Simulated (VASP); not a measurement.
Wanted: the native input for a VASP 6.6.1 run.

* Task: relaxation of cell and atoms
* Functional: PBE
* Potentials or basis: VASP PAW PBE potentials, release 64 (Ho_3, Au, F), 4f in core
* Cutoff: 600 eV
* k mesh: 3 × 3 × 3
* Occupations: gaussian, width 0.15 eV
* Spin: no spin polarisation
* Dipole correction: no
* Further INCAR settings: ALGO = Normal; EDIFF = 1e-07; IBRION = 2; EDIFFG = -0.08; NSW = 36; ISIF = 3

The structure of HoAuF4 lies in POSCAR:

```
HoAuF4
1.0
    2.5239262500      1.4571895000      4.1125079700
   -2.5239262500      1.4571895000      4.1125079700
    0.0000000000     -2.9143790000      4.1125079700
Ho Au F
1 1 4
Direct
    0.7817926600      0.7817926600      0.7817926600
    0.5736588100      0.5736588100      0.5736588100
    0.2208422000      0.7509339400      0.2208422000
    0.2208422000      0.2208422000      0.7509339400
    0.7509339400      0.2208422000      0.2208422000
    0.1961526100      0.1961526100      0.1961526100
```

The cell was generated, and may not be a known phase.

One way to write it, as run:

INCAR

```
  PREC = Accurate
  ENCUT = 600
  EDIFF = 1E-7
  ISMEAR = 0
  SIGMA = 0.15
  LREAL = False
  LASPH = True
  NELM = 200
  ALGO = Normal
  ISIF = 3
  LWAVE = False
  LCHARG = False
  GGA = PE
  IBRION = 2
  NSW = 36
  EDIFFG = -0.08
  GGA_COMPAT = False
  NELMIN = 4
  LMAXMIX = 6
```

KPOINTS

```
regular mesh
0
Gamma
  3 3 3
```

Potentials or basis: VASP PAW PBE potentials, release 64 (Ho_3, Au, F), 4f in core.

Launch:

```bash
$ cat potpaw_PBE.64/Ho_3/POTCAR potpaw_PBE.64/Au/POTCAR potpaw_PBE.64/F/POTCAR > POTCAR
$ mpirun -np 1 vasp_std > vasp.out
```

Results of the run:

The relaxed volume is 15.52 Å³/atom, the relaxed cell is a = 5.848 Å, b = 5.848 Å, c = 5.848 Å, α = 45.62°, β = 45.62°, γ = 45.62° and the space group after relaxing (to 0.1 Å) is R3m (No. 160). The energy gained by relaxing is 587.0 meV/atom. The ionic steps are 25 and the pressure after relaxing is -0.1 GPa. The largest force after relaxing is 0.039 eV/Å and the band gap on the k mesh is zero (bands 24 and 25 overlap by 0.01 eV).

Caveat: the k points lie up to 0.55 Å⁻¹ apart in the final cell; a cell axis changed by over 15 % at a fixed basis, so the end point is rough; spin-orbit coupling is left out, which moves the levels of the heavy elements; the 4f electrons are frozen in the core, so they carry no moment and show no levels; the run has no spin polarisation; the relaxation stopped at a loose force limit of 0.08 eV/Å, so its end isn't a converged minimum.

It took 7.1 min on 1 thread of Intel(R) Xeon(R) Platinum 8559C (Emerald Rapids) (shared host), peak memory 0.25 GiB.
